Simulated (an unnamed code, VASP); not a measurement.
LaAg in VASP and in the unnamed code

Contents of POSCAR:

```
LaAg
1.0
    3.8553920000      0.0000000000      0.0000000000
    0.0000000000      3.8553920000      0.0000000000
    0.0000000000      0.0000000000      3.8553920000
La Ag
1 1
Direct
    0.5000000000      0.5000000000      0.5000000000
    0.0000000000      0.0000000000      0.0000000000
```

INCAR.step1

```
  PREC = Accurate
  ENCUT = 550
  ISMEAR = -1
  SIGMA = 0.1
  LREAL = F
  LASPH = T
  NELM = 200
  NBANDS = 18
  GGA = PE
  ALGO = Normal
  EDIFF = 1E-5
  LWAVE = T
  LCHARG = F
  GGA_COMPAT = F
  LMAXMIX = 6
```

File INCAR.step2:

```
  PREC = Accurate
  ENCUT = 550
  EDIFF = 1E-6
  ISMEAR = -1
  SIGMA = 0.1
  LREAL = F
  LASPH = T
  NELM = 200
  ALGO = Normal
  ISIF = 2
  LWAVE = F
  LCHARG = F
  METAGGA = R2SCAN
  LMIXTAU = T
  NBANDS = 18
  ISTART = 1
  GGA_COMPAT = F
  LMAXMIX = 6
```

Contents of KPOINTS:

```
Automatic mesh
0
Gamma
  9 9 9
```

Input for the unnamed code:

```yaml
crystal:
  lattice:
    - [3.855392, 0.0, 0.0]
    - [0.0, 3.855392, 0.0]
    - [0.0, 0.0, 3.855392]
  atoms:
    - { symbol: La, position: [0.5, 0.5, 0.5] }
    - { symbol: Ag, position: [0.0, 0.0, 0.0] }
  symmetry: { tolerance: 0.0003 }
kpoints:
  mp_grid: { grid: [9, 9, 9], shift: [0, 0, 0] }
  band_path:
    path:
      - [0.0, 0.0, 0.0]
      - [0.0, 0.5, 0.0]
      - [0.5, 0.5, 0.0]
      - [0.0, 0.0, 0.0]
      - [0.5, 0.5, 0.5]
      - [0.0, 0.5, 0.0]
      - [0.5, 0.5, 0.5]
      - [0.5, 0.5, 0.0]
    npoints: 8
magnetization:
  spin_polarized: false
scf:
  occupations: { method: fermi_dirac }
  lower_state_search: "off"
  max_iter: 200
hamiltonian:
  pseudopotentials: { kind: paw }
  xc: r2scan
basis:
  ecutwfc: 500
  fft_grid_basis: typed
output:
  forces: true
  stress: true
  eigenvalues: true
  bader: true
  populations: true
  elf: true
  write_potential: true
  volumetric_format: npy
  dos:
    e_range: [-12, 8]
    de: 0.05
    projected: { site_lists: { Ag: [Ag], La: [La] } }
checkpoint:
  read: saved_state
```

Alike in both runs: task single point; functional r2SCAN; k mesh 9 × 9 × 9; no spin polarisation.

|  | VASP | unnamed code |
| --- | --- | --- |
| version | VASP 6.6.1 | unnamed code |
| potentials or method | VASP PAW PBE potentials, release 64 (La, Ag) | PAW plane waves |
| plane-wave cutoff (eV) | 550 | 500 |
| occupations | fermi-dirac, width 0.1 eV | fermi-dirac |
| valence electrons in the cell | 22 | 30 |

```csv
,VASP,unnamed code,unnamed code less VASP
pressure (GPa),-1.7,-1.6,+0.09
```

VASP's potentials were made for PBE, not for r2SCAN. VASP's potentials hold 22 valence electrons a cell and the unnamed code's 30, so a difference there can come from the potentials and not from the codes.

Spin-orbit coupling is off throughout.
